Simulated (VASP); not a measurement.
# CoO (Fm-3m) in VASP: notebook

CoO is run at these levels: PBEsol; tasks: single point, relaxation of cell and atoms.

All numbers are computed with VASP 6.6.1; they aren't measurements. Logs are shortened: lines on timing, memory, paths and dates and some standing lists are left out, and cuts for length are marked.

## 1. The cell of the first run

The structure is cubic, space group Fm-3m (No. 225). The conventional cell has a = 4.171 Å, b = 4.171 Å, c = 4.171 Å, α = 90.00°, β = 90.00°, γ = 90.00°. Within 2.8 Å of Co (site symmetry m-3m) lie 6 O at 2.09 Å. O (site symmetry m-3m) has 6 Co at 2.09 Å within 2.8 Å.

## 2. Single point, PBEsol, collinear spin, ferromagnetic start

INCAR reads:

```
ALGO = Normal ; EDIFF = 1E-7
ENCUT = 520 ; GGA = PS
ISIF = 2 ; ISMEAR = 0
ISPIN = 2 ; LASPH = True
LCHARG = True ; LELF = True
LMAXMIX = 4 ; LORBIT = 11
LREAL = False ; LVHAR = True
LWAVE = False ; MAGMOM = 2.57 2.57 2.57 2.57 0.32 0.32 0.32 0.32
NBANDS = 44 ; NELM = 150
PREC = Accurate ; SIGMA = 0.1
```

KPOINTS reads:

```
k-points
0
Gamma
  8 8 8
```

POSCAR reads:

```
CoO
1.0
    4.1712631422      0.0000000000      0.0000000000
    0.0000000000     -4.1712631422      0.0000000000
    0.0000000000      0.0000000000     -4.1712631422
Co O
4 4
Direct
    0.0000000000      1.0000000000      1.0000000000
    0.5000000000      0.5000000000      1.0000000000
    0.5000000000      1.0000000000      0.5000000000
    0.0000000000      0.5000000000      0.5000000000
    0.5000000000      0.0000000000      0.0000000000
    0.0000000000      0.5000000000      0.0000000000
    0.0000000000      0.0000000000      0.5000000000
    0.5000000000      0.5000000000      0.5000000000
```

Potentials or basis: VASP PAW PBE potentials, release 64 (Co, O).

Launch:

```sh
$ cat potpaw_PBE.64/Co/POTCAR potpaw_PBE.64/O/POTCAR > POTCAR
$ mpirun -np 1 vasp_std > vasp.out
```

OUTCAR:

```text
EDIFF = 1E-7
   ENCUT = 520
   GGA = PS
   ISIF = 2
   ISMEAR = 0
   ISPIN = 2
   LASPH = True
   LORBIT = 11
   LREAL = False
   NELM = 150
   PREC = Accurate

 ion  position               nearest neighbor table
   1  0.000  0.000  0.000-   5 2.09   6 2.09   7 2.09   7 2.09   6 2.09   5 2.09   3 2.95   4 2.95
                             2 2.95   2 2.95   4 2.95   3 2.95   4 2.95   2 2.95   3 2.95   4 2.95
   2  0.500  0.500  0.000-   5 2.09   6 2.09   8 2.09   8 2.09   5 2.09   6 2.09   3 2.95   4 2.95
                             1 2.95   1 2.95   3 2.95   3 2.95   3 2.95   1 2.95   4 2.95   4 2.95
   3  0.500  0.000  0.500-   5 2.09   7 2.09   8 2.09   5 2.09   8 2.09   7 2.09   1 2.95   2 2.95
                             1 2.95   2 2.95   4 2.95   2 2.95   2 2.95   1 2.95   4 2.95   4 2.95
   4  0.000  0.500  0.500-   6 2.09   7 2.09   8 2.09   6 2.09   7 2.09   8 2.09   1 2.95   2 2.95
                             1 2.95   1 2.95   3 2.95   2 2.95   1 2.95   2 2.95   3 2.95   3 2.95
   5  0.500  0.000  0.000-   1 2.09   2 2.09   3 2.09   3 2.09   2 2.09   1 2.09
   6  0.000  0.500  0.000-   1 2.09   2 2.09   4 2.09   4 2.09   1 2.09   2 2.09
   7  0.000  0.000  0.500-   1 2.09   3 2.09   4 2.09   1 2.09   4 2.09   3 2.09
   8  0.500  0.500  0.500-   2 2.09   3 2.09   4 2.09   2 2.09   3 2.09   4 2.09

  LATTYP: Found a simple cubic cell.
 ALAT       =     4.1712631422

  Lattice vectors:

 A1 = (   4.1712631422,   0.0000000000,   0.0000000000)
 A2 = (   0.0000000000,  -4.1712631422,   0.0000000000)
 A3 = (   0.0000000000,   0.0000000000,  -4.1712631422)

Analysis of symmetry for initial positions (statically):
=====================================================================
 Subroutine PRICEL returns following result:

  LATTYP: Found a face centered cubic cell.
 ALAT       =     4.1712631422
[... 12 lines left out ...]
 Subroutine GETGRP returns: Found 48 space group operations
 (whereof 48 operations were pure point group operations)
 out of a pool of 48 trial point group operations.

The static configuration has the point symmetry O_h .

Analysis of symmetry for dynamics (positions and initial velocities):
=====================================================================
 Subroutine PRICEL returns following result:

  LATTYP: Found a face centered cubic cell.
 ALAT       =     4.1712631422
[... 12 lines left out ...]
 Subroutine GETGRP returns: Found 48 space group operations
 (whereof 48 operations were pure point group operations)
 out of a pool of 48 trial point group operations.

The dynamic configuration has the point symmetry O_h .

Analysis of structural, dynamic, and magnetic symmetry:
=====================================================================
 Subroutine PRICEL returns following result:

  LATTYP: Found a face centered cubic cell.
 ALAT       =     4.1712631422
[... 12 lines left out ...]
 Subroutine GETGRP returns: Found 48 space group operations
 (whereof 48 operations were pure point group operations)
 out of a pool of 48 trial point group operations.

The overall configuration has the point symmetry O_h .

 Subroutine INISYM returns: Found 48 space group operations
 (whereof 48 operations are pure point group operations),
 and found     4 'primitive' translations

----------------------------------------------------------------------------------------

                                     Primitive cell

  volume of cell :      18.1444

  direct lattice vectors                    reciprocal lattice vectors
     2.085631571  2.085631571  0.000000000     0.239735535  0.239735535  0.239735535
     2.085631571  0.000000000 -2.085631571     0.239735535 -0.239735535 -0.239735535
     0.000000000  2.085631571 -2.085631571    -0.239735535  0.239735535 -0.239735535

  length of vectors
     2.949528454  2.949528454  2.949528454     0.415234127  0.415234127  0.415234127

  position of ions in fractional coordinates (direct lattice)
     0.000000000  0.000000000  0.000000000
     0.500000000  0.500000000  0.500000000

  ion indices of the primitive-cell ions
   primitive index   ion index
                 1           1
                 2           5

----------------------------------------------------------------------------------------

 KPOINTS: k-points

[... 57 lines left out ...]
 SYSTEM =  unknown system
   PREC   = accura    normal or accurate (medium, high low for compatibility)
   ISTART =      0    job   : 0-new  1-cont  2-samecut
   ICHARG =      2    charge: 1-file 2-atom 10-const
   ISPIN  =      2    spin polarized calculation?
   LNONCOLLINEAR =      F non collinear calculations
   LSORBIT =      F    spin-orbit coupling
   LASPH  =      T    aspherical Exc in radial PAW
   ENCUT  =  520.0 eV  38.22 Ry    6.18 a.u.   7.76  7.76  7.76*2*pi/ulx,y,z
   NELM   =    150;   NELMIN=  2; NELMDL= -5     # of ELM steps
   EDIFF  = 0.1E-06   stopping-criterion for ELM
   LREAL  =      F    real-space projection
   EDIFFG = 0.1E-05   stopping-criterion for IOM
   NSW    =      0    number of steps for IOM
   IBRION =     -1    ionic relax: 0-MD 1-quasi-New 2-CG
   NFREE  =      0    steps in history (QN), initial steepest desc. (CG)
   ISIF   =      2    stress and relaxation
   ISYM   =      2    0-nonsym 1-usesym 2-fastsym
   POTIM  = 0.5000    time-step for ionic-motion
   TEBEG  =    0.0;   TEEND  =   0.0 temperature during run
   PSTRESS=    0.0 pullay stress
   NELECT =      60.0000    total number of electrons
   NUPDOWN=      -1.0000    fix difference up-down
   EMIN   =  10.00;   EMAX   =-10.00  energy-range for DOS
   EFERMI =   0.00;   METHOD = LEGACY
   ISMEAR =     0;   SIGMA  =   0.10  broadening in eV -4-tet -1-fermi 0-gaus
   EFERMI_NEDOS =   21; number of points for ismear=-14 and -15
   IALGO  =     38    algorithm
   IMIX   =      4    mixing-type and parameters
     AMIX     =   0.40;   BMIX     =  1.00
     AMIX_MAG =   1.60;   BMIX_MAG =  1.00
  volume/ion in A,a.u.               =       9.07        61.22
  Fermi-wavevector in a.u.,A,eV,Ry     =   1.536471  2.903509 32.119854  2.360743
  Thomas-Fermi vector in A             =   2.643115
   LORBIT       =     11    0 simple, 1 ext, 2 COOP (PROOUT), +10 PAW based schemes
   GGA     = PS    functional components
   LHFCALC =     F    Hartree Fock is set to
   AEXX    =    0.0000 exact exchange contribution
   IVDW    =     0    specifies the selected vdW correction
   LEPSILON=     F    determine dielectric tensor
   LRPA    =     F    only Hartree local field effects (RPA)
 spin polarized calculation
 Gauss-broadening in eV      SIGMA  =   0.10
  energy-cutoff  :      520.00
  volume of cell :       72.58
 maximum number of plane-waves:      1980
 NGX is ok and might be reduce to    32
   NGX = 15   NGY = 15   NGZ = 15

 number of electron      59.9999991 magnetization       9.3137155

 number of electron      59.9999996 magnetization      10.9629305

 Free energy of the ion-electron system (eV)
  ---------------------------------------------------
  ext. energy  EPLUGINS =         0.00000000
  ---------------------------------------------------
  free energy    TOTEN  =       -55.98821875 eV

  energy without entropy =      -55.90253099  energy(sigma->0) =      -55.94537487

 E-fermi :   8.7391     XC(G=0): -13.0281

 val. band max:        8.7375290368   @ k =   0.5000   0.3750   0.1250
 cond. band min:       8.7394555683   @ k =   0.5000   0.5000   0.3750
 fundamental gap:      0.0019265316
 Fermi energy:         8.7391276134

 spin component 1

 k-point     1 :       0.0000    0.0000    0.0000
  band No.  band energies     occupation
      1     -12.1044      1.00000
      2     -10.6793      1.00000
      3     -10.6793      1.00000
      4     -10.6793      1.00000
      5       1.2611      1.00000
      6       1.2611      1.00000
[... 1069 lines left out ...]
     41      18.3070      0.00000
     42      18.3070      0.00000

 [... further k-points ...]

 spin component 2

 k-point     1 :       0.0000    0.0000    0.0000
  band No.  band energies     occupation
      1     -11.6288      1.00000
      2     -10.1256      1.00000
      3     -10.1255      1.00000
      4     -10.1255      1.00000
      5       1.6704      1.00000
      6       1.6704      1.00000
[... 1069 lines left out ...]
     41      19.0320      0.00000
     42      19.0320      0.00000

 [... further k-points ...]

 [bands above 42 left out]

------------------------ aborting loop because EDIFF is reached ----------------------------------------

  FORCE on cell =-STRESS in cart. coord.  units (eV):
  Direction    XX          YY          ZZ          XY          YZ          ZX
  --------------------------------------------------------------------------------------
  -------------------------------------------------------------------------------------
  Total       -0.4854632     -0.4854632     -0.4854632      0.0000000     -0.0000000     -0.0000000
  in kB      -10.7167750    -10.7167750    -10.7167750      0.0000000     -0.0000000     -0.0000000
  external PRESSURE =     -10.7167750 kB  Pullay stress =       0.0000000 kB

 VOLUME and BASIS-vectors are now :
 -----------------------------------------------------------------------------
  energy-cutoff  :      520.00
  volume of cell :       72.58
      direct lattice vectors                 reciprocal lattice vectors
     4.171263142  0.000000000  0.000000000     0.239735535  0.000000000  0.000000000
     0.000000000 -4.171263142  0.000000000     0.000000000 -0.239735535  0.000000000
     0.000000000  0.000000000 -4.171263142     0.000000000  0.000000000 -0.239735535

 POSITION                                       TOTAL-FORCE (eV/Angst)
 -----------------------------------------------------------------------------------
      0.00000      0.00000      0.00000        -0.000000      0.000000      0.000000
      2.08563     -2.08563      0.00000         0.000000     -0.000000      0.000000
      2.08563      0.00000     -2.08563         0.000000     -0.000000      0.000000
      0.00000     -2.08563     -2.08563        -0.000000      0.000000     -0.000000
      2.08563      0.00000      0.00000        -0.000000     -0.000000     -0.000000
      0.00000     -2.08563      0.00000         0.000000     -0.000000     -0.000000
      0.00000      0.00000     -2.08563        -0.000000      0.000000     -0.000000
      2.08563     -2.08563     -2.08563        -0.000000     -0.000000     -0.000000
 -----------------------------------------------------------------------------------
    total drift:                                0.000000     -0.000000     -0.000000

  FREE ENERGIE OF THE ION-ELECTRON SYSTEM (eV)
  ---------------------------------------------------
  free  energy   TOTEN  =       -55.9882187535 eV

  energy  without entropy=      -55.9025309935  energy(sigma->0) =      -55.94537487

 total charge

# of ion       s       p       d       tot
------------------------------------------
    1        0.315   0.404   7.205   7.924
    2        0.315   0.404   7.205   7.924
    3        0.315   0.404   7.205   7.924
    4        0.315   0.404   7.205   7.924
    5        1.552   3.424   0.000   4.976
    6        1.552   3.424   0.000   4.976
    7        1.552   3.424   0.000   4.976
    8        1.552   3.424   0.000   4.976
--------------------------------------------------
tot          7.466  15.314  28.822  51.602

 magnetization (x)

# of ion       s       p       d       tot
------------------------------------------
    1        0.021   0.019   2.382   2.421
    2        0.021   0.019   2.382   2.421
    3        0.021   0.019   2.382   2.421
    4        0.021   0.019   2.382   2.421
    5        0.031   0.243   0.000   0.273
    6        0.031   0.243   0.000   0.273
    7        0.031   0.243   0.000   0.273
    8        0.031   0.243   0.000   0.273
--------------------------------------------------
tot          0.205   1.046   9.527  10.779
```

Run time: 8.6 min. Hardware: 1 thread of AMD EPYC 7R43 (Zen 3), shared host; peak memory 0.27 GiB.

What came out:

```yaml
Free_energy: -55.9882 eV
Pressure: -1.1 GPa
Net_moment: 10.96 μB per cell
Site_moments: Co +2.42; O +0.27 μB
Valence_electrons_inside_the_program's_atomic_spheres: Co 7.92; O 4.98
```

Caveat: the PAW data sets were made with another functional, which shifts forces and pressure a little; semilocal functionals often make such compounds metallic where correlation or magnetic order opens a gap, which also shifts bond lengths. With open d or f shells a metallic result of PBEsol can be an artefact of self-interaction; +U or a hybrid may open a gap.

## 3. Relaxation of cell and atoms, PBEsol, collinear spin, ferromagnetic start

This run uses another cell than the first one, of 9.04 Å³/atom.

INCAR reads:

```
SYSTEM = CoO
PREC     = Accurate       ! precision mode
ENCUT    = 600            ! plane-wave cutoff, eV
EDIFF    = 1E-7           ! SCF threshold, eV
ISMEAR   = 0              ! smearing method
SIGMA    = 0.1            ! smearing width, eV
LREAL    = .False.        ! projectors in reciprocal space
LASPH    = .True.         ! aspherical terms in the spheres
NELM     = 150            ! most SCF steps
ALGO     = Fast           ! electronic algorithm
ISIF     = 3              ! what is computed and relaxed
LWAVE    = .False.        ! write WAVECAR
LCHARG   = .False.        ! write CHGCAR
ISPIN    = 2              ! spin polarisation
MAGMOM   = 2.57 2.57 2.57 2.57 0.32 0.32 0.32 0.32 ! initial moments
LORBIT   = 11             ! projections on sites
LMAXMIX  = 4              ! l up to which the mixer works
GGA      = PS             ! functional
IBRION   = 2              ! ionic algorithm
NSW      = 80             ! ionic steps
EDIFFG   = -0.015         ! ionic threshold
```

KPOINTS reads:

```
Automatic mesh
0
Gamma
  8 8 8
  0 0 0
```

Changes to POSCAR since step 2:

```diff
@@ -2,5 +2,5 @@
 1.0
-    4.1712631422      0.0000000000      0.0000000000
-    0.0000000000     -4.1712631422      0.0000000000
-    0.0000000000      0.0000000000     -4.1712631422
+    4.1665245094      0.0000000000      0.0000000000
+    0.0000000000     -4.1665245094      0.0000000000
+    0.0000000000      0.0000000000     -4.1665245094
 Co O
```

Potentials or basis: VASP PAW PBE potentials, release 64 (Co, O).

Launch:

```sh
$ cat potpaw_PBE.64/Co/POTCAR potpaw_PBE.64/O/POTCAR > POTCAR
$ mpirun -np 1 vasp_std > vasp.out
```

It took 14 min on 1 thread of Oxide Virtual Turin-like, shared host; peak memory 0.33 GiB.

The run converged. Its results:

```
Free energy                                           : -55.9977 eV
Relaxed volume                                        : 8.98 Å³/atom
Relaxed cell                                          : a = 4.157 Å, b = 4.157 Å, c = 4.157 Å, α = 90.00°, β = 90.00°, γ = 90.00°
Space group after relaxing (to 0.1 Å)                 : Fm-3m (No. 225)
Energy gained by relaxing                             : 0.2 meV/atom
Ionic steps                                           : 2
Pressure after relaxing                               : 0.0 GPa
Net moment                                            : 10.62 μB per cell
Site moments                                          : Co +2.36; O +0.25 μB
Valence electrons inside the program's atomic spheres : Co 7.95; O 4.98
```

Step by step:
```csv
step,energy change (eV),largest force (eV/Å),pressure (GPa),volume (Å³)
1,0.0000,0.0000,-0.82,72.33
2,-0.0012,0.0000,-0.01,71.85
```

Final structure:
```
Co O
1.0
     4.15725    0.00000    0.00000
     0.00000   -4.15725    0.00000
     0.00000    0.00000   -4.15725
Co O
4 4
Direct
  0.00000 0.00000 0.00000
  0.50000 0.50000 0.00000
  0.50000 0.00000 0.50000
  0.00000 0.50000 0.50000
  0.50000 0.00000 0.00000
  0.00000 0.50000 0.00000
  0.00000 0.00000 0.50000
  0.50000 0.50000 0.50000
```

Levels at points of the mesh, in eV from the Fermi level:
Spin up:
| k point | band 32 | band 33 | band 34 | band 35 | band 36 | band 37 | band 38 | band 39 | band 40 | band 41 |
| --- | --- | --- | --- | --- | --- | --- | --- | --- | --- | --- |
| (0.00, 0.00, 0.00) | -1.93 | -1.93 | -1.93 | -1.93 | -1.93 | 1.25 | 6.22 | 6.22 | 6.22 | 10.07 |
| (0.50, 0.00, 0.00) | -1.88 | -1.58 | -1.58 | -1.19 | -1.19 | 5.15 | 5.15 | 8.59 | 8.59 | 10.20 |
| (0.50, 0.50, 0.00) | -1.69 | 0.21 | 0.21 | 0.21 | 0.21 | 6.64 | 6.64 | 6.64 | 6.64 | 10.59 |
| (0.50, 0.50, 0.50) | 0.33 | 0.33 | 0.33 | 0.33 | 0.33 | 5.01 | 5.01 | 5.01 | 5.01 | 9.88 |
Spin down:
```
           k point  band 22  band 23  band 24  band 25  band 26  band 27  band 28  band 29
(0.00, 0.00, 0.00)    -1.29    -0.29    -0.29     0.14     0.14     0.14     0.14     0.14
(0.50, 0.00, 0.00)    -0.49    -0.05    -0.05    -0.05    -0.05    -0.03    -0.03     0.14
(0.50, 0.50, 0.00)    -0.09    -0.09    -0.09    -0.07    -0.07    -0.07    -0.07     0.72
(0.50, 0.50, 0.50)    -0.17    -0.17    -0.17     0.16     0.16     0.16     0.16     2.67
```

Caveat: the PAW data sets were made with another functional, which shifts forces and pressure a little; semilocal functionals often make such compounds metallic where correlation or magnetic order opens a gap, which also shifts bond lengths. With open d or f shells a metallic result of PBEsol can be an artefact of self-interaction; +U or a hybrid may open a gap.
